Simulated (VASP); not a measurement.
A run of VASP 6.6.1 is set up as follows.

INCAR

```
PREC = Accurate
ENCUT = 520
EDIFF = 1E-6
ISMEAR = -1
SIGMA = 0.02
LREAL = F
LASPH = T
NELM = 100
ALGO = Normal
ISIF = 2
LWAVE = F
LCHARG = F
GGA = PE
NBANDS = 46
```

The input KPOINTS:

```
regular mesh
0
Gamma
  6 8 4
```

POSCAR

```
Ga4SbN3
1.0
    5.2519741447      0.0000000000      0.0468008225
    0.0000000000      3.2372806719      0.0000000000
    0.0554528801      0.0000000000      7.5689365187
N Sb Ga
3 1 4
Direct
   -0.0032010471      0.0000000000      0.2484378408
   -0.0048670944      0.5000000000      0.9006398174
    0.4985714990      0.5000000000      0.1490044645
    0.4766853804      0.0000000000      0.6181380884
    0.3477981711      0.0000000000      0.2559938695
    0.3619597051      0.5000000000      0.9142773074
    0.8733642743      0.5000000000      0.1561643096
    0.9496891116      0.0000000000      0.7573443025
```

Potentials or basis: VASP PAW PBE potentials, release 64 (N, Sb, Ga_d).

The run is started by

```bash
$ cat potpaw_PBE.64/N/POTCAR potpaw_PBE.64/Sb/POTCAR potpaw_PBE.64/Ga_d/POTCAR > POTCAR
$ mpirun -np 1 vasp_std > vasp.out
```

Q: Estimate the band gap on the k mesh.

A: Zero (bands 36 and 37 overlap by 1.80 eV).

Q: What does it give for the pressure?

A: 3.9 GPa.

Q: What does it give for the largest force?

A: 0.266 eV/Å.

Stress tensor (GPa, compression positive):
```
4.44 0.00 0.23
0.00 3.83 0.00
0.23 0.00 3.58
```

Caveat: the cell stands under pressure; spin-orbit coupling is left out, which moves the levels of the heavy elements.

Time and hardware: the PBE single point behind this (8 atoms in its input) took 14 min on one MPI rank of Intel Xeon 8259CL. The host was shared, so the time is rough.
